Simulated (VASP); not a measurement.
Runs of VASP 6.6.1 on TiHg. The structure is that of space group P4/mmm (No. 123), or close to it. The cells are those of the table. 

```csv
task,cell,cutoff (eV),gap on the mesh (eV),pressure (GPa)
single point,"a = 2.979, b = 2.979, c = 4.041 Å, 2 atoms",520,none,-3.6
electric field gradients,"a = 3.069, b = 3.069, c = 4.041 Å, 2 atoms",400,none,-9.7
single point,"a = 2.999, b = 2.999, c = 4.027 Å, 2 atoms",520,none,(a)
single point,"a = 2.949, b = 2.949, c = 4.041 Å, 2 atoms",520,none,(b)
single point,"a = 3.009, b = 3.009, c = 4.001 Å, 2 atoms",520,none,-4.6
single point,"a = 2.989, b = 2.989, c = 4.014 Å, 2 atoms",520,none,-3.5
single point,"a = 3.009, b = 3.009, c = 3.960 Å, 2 atoms",520,none,-3.4
```

Alike in all rows: level LDA; potentials or basis VASP PAW LDA potentials, release 64 (Ti_sv, Hg); no spin polarisation; k mesh 14 × 14 × 10; smearing fermi-dirac 0.08 eV.

Q: Estimate the missing entries.

A: (a) -4.7; (b) -1.1.

Caveats: spin-orbit coupling is left out, which moves the levels of the heavy elements; the cell stands under tension (at least some runs).

A k mesh can miss the band edges, and the runs leave out spin-orbit coupling on Hg.

A gap of «none» marks levels without a gap at the run's occupations.

Cost: 7 timed runs behind this (inputs of 2 atoms) took 46 to 68 s of wall time each (median 49 s), on one MPI rank of Intel Xeon 8481C or Intel Xeon Platinum 8488C (Sapphire Rapids). Launch command: `mpirun -np 1 vasp_std > vasp.out`. The hosts were shared, so the times are rough.
